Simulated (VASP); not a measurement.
# Ni (Fm-3m) in VASP: further runs

The runs below take Ni through single point, with LDA.

Program: VASP 6.6.1. These are calculated values, not measurements. Logs are shortened: lines on timing, memory, paths and dates and some standing lists are left out, and cuts for length are marked.

### 1 The cell of the first run

Symmetry: Fm-3m, No. 225, cubic system. Conventional cell: a = 3.421 Å, b = 3.421 Å, c = 3.421 Å, α = 90.00°, β = 90.00°, γ = 90.00°. Within 3.2 Å of Ni (site symmetry m-3m) lie 12 Ni at 2.42 Å.

### 2 Single point, LDA

File INCAR:

```
SYSTEM = Ni
ALGO = Normal
EDIFF = 1E-6
ENCUT = 520
ISIF = 2
ISMEAR = -1
LASPH = .TRUE.
LCHARG = .FALSE.
LREAL = .FALSE.
LWAVE = .FALSE.
NBANDS = 11
NELM = 60
PREC = Accurate
SIGMA = 0.1
```

File KPOINTS:

```
k-points
0
G
  16 16 16
  0 0 0
```

File POSCAR:

```
Ni
1.0
    0.0000000000      1.7104399105      1.7104399105
    1.7104399105      0.0000000000      1.7104399105
    1.7104399105      1.7104399105      0.0000000000
Ni
1
Direct
    0.0000000000      0.0000000000      0.0000000000
```

Potentials or basis: VASP PAW LDA potentials, release 64 (Ni).

On the command line:

```console
$ cat potpaw_LDA.64/Ni/POTCAR > POTCAR
$ mpirun -np 1 vasp_std > vasp.out
```

OUTCAR:

```text
SYSTEM = Ni
   EDIFF = 1E-6
   ENCUT = 520
   ISIF = 2
   ISMEAR = -1
   LASPH = .TRUE.
   LREAL = .FALSE.
   NELM = 60
   PREC = Accurate

 ion  position               nearest neighbor table
   1  0.000  0.000  0.000-

  LATTYP: Found a face centered cubic cell.
 ALAT       =     3.4208798210

  Lattice vectors:

 A1 = (   0.0000000000,   1.7104399105,   1.7104399105)
 A2 = (   1.7104399105,   0.0000000000,   1.7104399105)
 A3 = (   1.7104399105,   1.7104399105,   0.0000000000)

Analysis of symmetry for initial positions (statically):
=====================================================================
 Subroutine PRICEL returns:
 Original cell was already a primitive cell.

 Routine SETGRP: Setting up the symmetry group for a
 face centered cubic supercell.

 Subroutine GETGRP returns: Found 48 space group operations
 (whereof 48 operations were pure point group operations)
 out of a pool of 48 trial point group operations.

The static configuration has the point symmetry O_h .

Analysis of symmetry for dynamics (positions and initial velocities):
=====================================================================
 Subroutine PRICEL returns:
 Original cell was already a primitive cell.

 Routine SETGRP: Setting up the symmetry group for a
 face centered cubic supercell.

 Subroutine GETGRP returns: Found 48 space group operations
 (whereof 48 operations were pure point group operations)
 out of a pool of 48 trial point group operations.

The dynamic configuration has the point symmetry O_h .

 Subroutine INISYM returns: Found 48 space group operations
 (whereof 48 operations are pure point group operations),
 and found     1 'primitive' translations

----------------------------------------------------------------------------------------

                                     Primitive cell

  volume of cell :      10.0081

  direct lattice vectors                    reciprocal lattice vectors
     0.000000000  1.710439911  1.710439911    -0.292322459  0.292322459  0.292322459
     1.710439911  0.000000000  1.710439911     0.292322459 -0.292322459  0.292322459
     1.710439911  1.710439911  0.000000000     0.292322459  0.292322459 -0.292322459

  length of vectors
     2.418927319  2.418927319  2.418927319     0.506317351  0.506317351  0.506317351

  position of ions in fractional coordinates (direct lattice)
     0.000000000  0.000000000  0.000000000

  ion indices of the primitive-cell ions
   primitive index   ion index
                 1           1

----------------------------------------------------------------------------------------

 KPOINTS: k-points

Automatic generation of k-mesh.
 Grid dimensions read from file:
 generate k-points for:   16   16   16

 Generating k-lattice:

  Cartesian coordinates                     Fractional coordinates (reciprocal lattice)
    -0.018270154  0.018270154  0.018270154     0.062500000  0.000000000  0.000000000
     0.018270154 -0.018270154  0.018270154     0.000000000  0.062500000  0.000000000
     0.018270154  0.018270154 -0.018270154     0.000000000  0.000000000  0.062500000

  Length of vectors
     0.031644834  0.031644834  0.031644834

  Shift w.r.t. Gamma in fractional coordinates (k-lattice)
     0.000000000  0.000000000  0.000000000

 Subroutine IBZKPT returns following result:
 ===========================================

 Found    145 irreducible k-points:

 Following reciprocal coordinates:
            Coordinates               Weight
  0.000000  0.000000  0.000000      1.000000
  0.062500  0.000000  0.000000      8.000000
  0.125000  0.000000  0.000000      8.000000
  0.187500  0.000000  0.000000      8.000000
  0.250000  0.000000  0.000000      8.000000
  0.312500  0.000000  0.000000      8.000000
[... 16 lines left out ...]
 -0.125000  0.062500  0.000000     24.000000
 -0.062500  0.062500  0.000000     12.000000
 [... further k-points ...]
   k-points           NKPTS =    145   k-points in BZ     NKDIM =    145   number of bands    NBANDS=     11
   number of dos      NEDOS =    301   number of ions     NIONS =      1
   total plane-waves  NPLWV =   5832
   dimension x,y,z NGX =    18 NGY =   18 NGZ =   18
   dimension x,y,z NGXF=    36 NGYF=   36 NGZF=   36
   ions per type =               1
   NGX,Y,Z   is equivalent  to a cutoff of  12.37, 12.37, 12.37 a.u.
   NGXF,Y,Z  is equivalent  to a cutoff of  24.74, 24.74, 24.74 a.u.
 SYSTEM =  Ni
   PREC   = accura    normal or accurate (medium, high low for compatibility)
   ISTART =      0    job   : 0-new  1-cont  2-samecut
   ICHARG =      2    charge: 1-file 2-atom 10-const
   ISPIN  =      1    spin polarized calculation?
   LNONCOLLINEAR =      F non collinear calculations
   LSORBIT =      F    spin-orbit coupling
   LASPH  =      T    aspherical Exc in radial PAW
   ENCUT  =  520.0 eV  38.22 Ry    6.18 a.u.   4.50  4.50  4.50*2*pi/ulx,y,z
   NELM   =     60;   NELMIN=  2; NELMDL= -5     # of ELM steps
   EDIFF  = 0.1E-05   stopping-criterion for ELM
   LREAL  =      F    real-space projection
   EDIFFG = 0.1E-04   stopping-criterion for IOM
   NSW    =      0    number of steps for IOM
   IBRION =     -1    ionic relax: 0-MD 1-quasi-New 2-CG
   NFREE  =      0    steps in history (QN), initial steepest desc. (CG)
   ISIF   =      2    stress and relaxation
   ISYM   =      2    0-nonsym 1-usesym 2-fastsym
   POTIM  = 0.5000    time-step for ionic-motion
   TEBEG  =    0.0;   TEEND  =   0.0 temperature during run
   PSTRESS=    0.0 pullay stress
   NELECT =      10.0000    total number of electrons
   NUPDOWN=      -1.0000    fix difference up-down
   EMIN   =  10.00;   EMAX   =-10.00  energy-range for DOS
   EFERMI =   0.00;   METHOD = LEGACY
   ISMEAR =    -1;   SIGMA  =   0.10  broadening in eV -4-tet -1-fermi 0-gaus
   EFERMI_NEDOS =   21; number of points for ismear=-14 and -15
   IALGO  =     38    algorithm
   IMIX   =      4    mixing-type and parameters
     AMIX     =   0.40;   BMIX     =  1.00
     AMIX_MAG =   1.60;   BMIX_MAG =  1.00
  volume/ion in A,a.u.               =      10.01        67.54
  Fermi-wavevector in a.u.,A,eV,Ry     =   1.636655  3.092829 36.445082  2.678638
  Thomas-Fermi vector in A             =   2.727925
   LORBIT       =      0    0 simple, 1 ext, 2 COOP (PROOUT), +10 PAW based schemes
   GGA     = CA    functional components
   LHFCALC =     F    Hartree Fock is set to
   AEXX    =    0.0000 exact exchange contribution
   IVDW    =     0    specifies the selected vdW correction
   LEPSILON=     F    determine dielectric tensor
   LRPA    =     F    only Hartree local field effects (RPA)
 non-spin polarized calculation
  energy-cutoff  :      520.00
  volume of cell :       10.01
 maximum number of plane-waves:       290
 NGX is ok and might be reduce to    18
   NGX =  9   NGY =  9   NGZ =  9

 number of electron      10.0000000 magnetization

 number of electron       9.9999991 magnetization

 Free energy of the ion-electron system (eV)
  ---------------------------------------------------
  ext. energy  EPLUGINS =         0.00000000
  ---------------------------------------------------
  free energy    TOTEN  =        -6.58931949 eV

  energy without entropy =       -6.50412821  energy(sigma->0) =       -6.54672385

 E-fermi :  10.1515     XC(G=0): -14.1146

 val. band max:       10.1400547338   @ k =  -0.3750   0.3750   0.1250
 cond. band min:      10.1539162559   @ k =   0.3750   0.3125   0.0625
 fundamental gap:      0.0138615221
 Fermi energy:        10.1514993559

 k-point     1 :       0.0000    0.0000    0.0000
  band No.  band energies     occupation
      1       0.7149      2.00000
      2       8.0124      2.00000
      3       8.0124      2.00000
      4       8.0124      2.00000
      5       9.2887      1.99964
      6       9.2887      1.99964
      7      34.7422      0.00000
      8      39.1953      0.00000
      9      39.1953      0.00000
     10      39.1953      0.00000
     11      42.5359      0.00000

 k-point     2 :       0.0625    0.0000    0.0000
  band No.  band energies     occupation
      1       0.8778      2.00000
      2       7.9644      2.00000
      3       8.0519      2.00000
      4       8.0519      2.00000
      5       9.2713      1.99970
      6       9.2713      1.99970
      7      34.3313      0.00000
      8      37.3294      0.00000
      9      38.8817      0.00000
     10      38.8817      0.00000
     11      43.0140      0.00000

 k-point     3 :       0.1250    0.0000    0.0000
  band No.  band energies     occupation
      1       1.3566      2.00000
      2       7.8374      2.00000
      3       8.1502      2.00000
      4       8.1502      2.00000
      5       9.2389      1.99978
      6       9.2389      1.99978
      7      32.1638      0.00000
      8      35.9983      0.00000
      9      38.2697      0.00000
     10      38.2697      0.00000
     11      43.4746      0.00000

 k-point     4 :       0.1875    0.0000    0.0000
  band No.  band energies     occupation
      1       2.1172      2.00000
      2       7.6828      2.00000
      3       8.2420      2.00000
      4       8.2420      2.00000
      5       9.2548      1.99974
      6       9.2548      1.99974
      7      28.9498      0.00000
      8      35.5167      0.00000
      9      37.6768      0.00000
     10      37.6768      0.00000
     11      43.4907      0.00000
[... 239 lines left out ...]
 k-point    22 :      -0.1875    0.0625    0.0000
  band No.  band energies     occupation
      1       2.5539      2.00000
      2       7.5785      2.00000
      3       8.2611      2.00000
      4       8.3181      2.00000
      5       9.1014      1.99995
      6       9.4790      1.99760
      7      27.9588      0.00000
      8      33.3477      0.00000
      9      37.3934      0.00000
     10      39.7321      0.00000
     11      41.6340      0.00000

 k-point    23 :      -0.1250    0.0625    0.0000
  band No.  band energies     occupation
      1       1.7197      2.00000
      2       7.7289      2.00000
      3       8.2240      2.00000
      4       8.2262      2.00000
      5       9.1028      1.99994
      6       9.3524      1.99932
      7      31.2110      0.00000
      8      34.0243      0.00000
      9      37.7579      0.00000
     10      39.9774      0.00000
     11      41.8580      0.00000

 k-point    24 :      -0.0625    0.0625    0.0000
  band No.  band energies     occupation
      1       1.1460      2.00000
      2       7.8777      2.00000
      3       8.1092      2.00000
      4       8.1285      2.00000
      5       9.1887      1.99987
      6       9.3061      1.99957
      7      33.6016      0.00000
      8      35.5550      0.00000
      9      37.8398      0.00000
     10      39.8061      0.00000
     11      42.5962      0.00000

 [... further k-points ...]
[... 5 lines left out ...]
  --------------------------------------------------------------------------------------
  -------------------------------------------------------------------------------------
  Total        0.0042153      0.0042153      0.0042153      0.0000000      0.0000000      0.0000000
  in kB        0.6748223      0.6748223      0.6748223      0.0000000      0.0000000      0.0000000
  external PRESSURE =       0.6748223 kB  Pullay stress =       0.0000000 kB

 VOLUME and BASIS-vectors are now :
 -----------------------------------------------------------------------------
  energy-cutoff  :      520.00
  volume of cell :       10.01
      direct lattice vectors                 reciprocal lattice vectors
     0.000000000  1.710439911  1.710439911    -0.292322459  0.292322459  0.292322459
     1.710439911  0.000000000  1.710439911     0.292322459 -0.292322459  0.292322459
     1.710439911  1.710439911  0.000000000     0.292322459  0.292322459 -0.292322459

 POSITION                                       TOTAL-FORCE (eV/Angst)
 -----------------------------------------------------------------------------------
      0.00000      0.00000      0.00000         0.000000      0.000000      0.000000
 -----------------------------------------------------------------------------------
    total drift:                                0.000000     -0.000000     -0.000000

  FREE ENERGIE OF THE ION-ELECTRON SYSTEM (eV)
  ---------------------------------------------------
  free  energy   TOTEN  =        -6.5893194922 eV

  energy  without entropy=       -6.5041282139  energy(sigma->0) =       -6.54672385
```

Wall time 12 s (1 thread of Intel Xeon 6975P-C, shared host); peak memory 0.12 GiB.

What came out:

```yaml
Free_energy: -6.5893 eV
Pressure: 0.1 GPa
Band_gap_on_the_k_mesh: zero (band 5 reaches 10.32 eV, above the bottom of band 6 at 9.24 eV)
```

Caveat: the run has no spin polarisation. Spin polarisation is off, so any magnetic state and its effect on volume and gap are missing.

### 3 Single point, LDA

File INCAR:

```
SYSTEM = Ni
ALGO     = Normal         ! electronic algorithm
EDIFF    = 1E-6           ! SCF threshold, eV
ENCUT    = 520            ! plane-wave cutoff, eV
GGA      = CA             ! functional
ISIF     = 2              ! what is computed and relaxed
ISMEAR   = -1             ! smearing method
LASPH    = .True.         ! aspherical terms in the spheres
LCHARG   = .False.        ! write CHGCAR
LREAL    = .False.        ! projectors in reciprocal space
LWAVE    = .False.        ! write WAVECAR
NBANDS   = 11             ! bands
NELM     = 80             ! most SCF steps
PREC     = Accurate       ! precision mode
SIGMA    = 0.1            ! smearing width, eV
```

File KPOINTS:

```
k-points
0
Gamma
  16 16 16
  0 0 0
```

POSCAR is that of step 2.

Potentials or basis: VASP PAW LDA potentials, release 64 (Ni).

On the command line:

```console
$ cat potpaw_LDA.64/Ni/POTCAR > POTCAR
$ mpirun -np 1 vasp_std > vasp.out
```

Wall time 11 s (1 thread of Intel Xeon 6975P-C, shared host); peak memory 0.12 GiB.

Results (log left out):

| Quantity | Value |
| --- | --- |
| Free energy | -6.5893 eV |
| Pressure | 0.1 GPa |
| Band gap on the k mesh | zero (band 5 reaches 10.32 eV, above the bottom of band 6 at 9.24 eV) |

Levels at points of the mesh, in eV from the Fermi level:
| k point | band 1 | band 2 | band 3 | band 4 | band 5 | band 6 | band 7 | band 8 | band 9 | band 10 |
| --- | --- | --- | --- | --- | --- | --- | --- | --- | --- | --- |
| (0.00, 0.00, 0.00) | -9.44 | -2.14 | -2.14 | -2.14 | -0.86 | -0.86 | 24.59 | 29.04 | 29.04 | 29.04 |
| (0.50, 0.00, 0.00) | -4.96 | -2.18 | -2.18 | -0.27 | -0.03 | -0.03 | 6.66 | 23.07 | 26.22 | 26.22 |
| (0.50, 0.50, 0.00) | -4.84 | -4.21 | -0.03 | 0.17 | 0.17 | 2.65 | 10.32 | 15.72 | 15.72 | 21.14 |

Caveat: the run has no spin polarisation.
